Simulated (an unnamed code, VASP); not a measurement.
## One calculation of Al, two programs

```
Al
1.0
     2.81442    0.00000    0.00000
    -1.40721    2.43736    0.00000
     0.00000    0.00000    9.24105
Al
4
Direct
  0.82746 0.00000 0.00000
  0.33333 0.66667 0.25000
  0.17254 0.00000 0.50000
  0.66667 0.33333 0.75000
```

Change from the starting cell: mode 4 frozen in at -0.486 Å, equal normal strain along x and y +0.0000.

Alike in both runs: task single point; functional PBE; dispersion D3(BJ); k mesh 18 × 18 × 4; occupations gaussian, width 0.15 eV; no spin polarisation.

|  | VASP | unnamed code |
| --- | --- | --- |
| version | VASP 6.6.1 | unnamed code |
| potentials or method | VASP PAW PBE potentials, release 64 (Al) | scalar-relativistic, plane waves, PAW |
| plane-wave cutoff (eV) | 520 | 420 |
| valence electrons in the cell | 12 | 12 |

VASP gave:

* gap on the k mesh at the Fermi level (eV): none
* pressure (GPa): 2.0
* traceless stress, the component that is largest in VASP (GPa): 3.27
* rms of the force components (eV/Å): 0.214

**Question.** Estimate the unnamed code's values.

**Answer.** gap on the k mesh at the Fermi level (eV): none; pressure (GPa): 2.0; traceless stress, the component that is largest in VASP (GPa): 3.27; rms of the force components (eV/Å): 0.215.

Atom by atom the forces differ by 0.000 eV/Å (rms over components). A gap of «none» marks a metal or a gap that the smearing closes.

Cost of the runs:

- unnamed code: 30 s of wall time on 2 threads of an Arm Neoverse N1, started by `dft run input.yaml --threads 2 --pin off --max-ram 4096MiB --backend cpu --events-out ev --progress --plain --runs-dir out`.

Each time is that of a single run on a host shared with other jobs, which can slow it. A run may also have computed things that aren't shown. The unnamed code was a development build. These times show the scale of the cost.
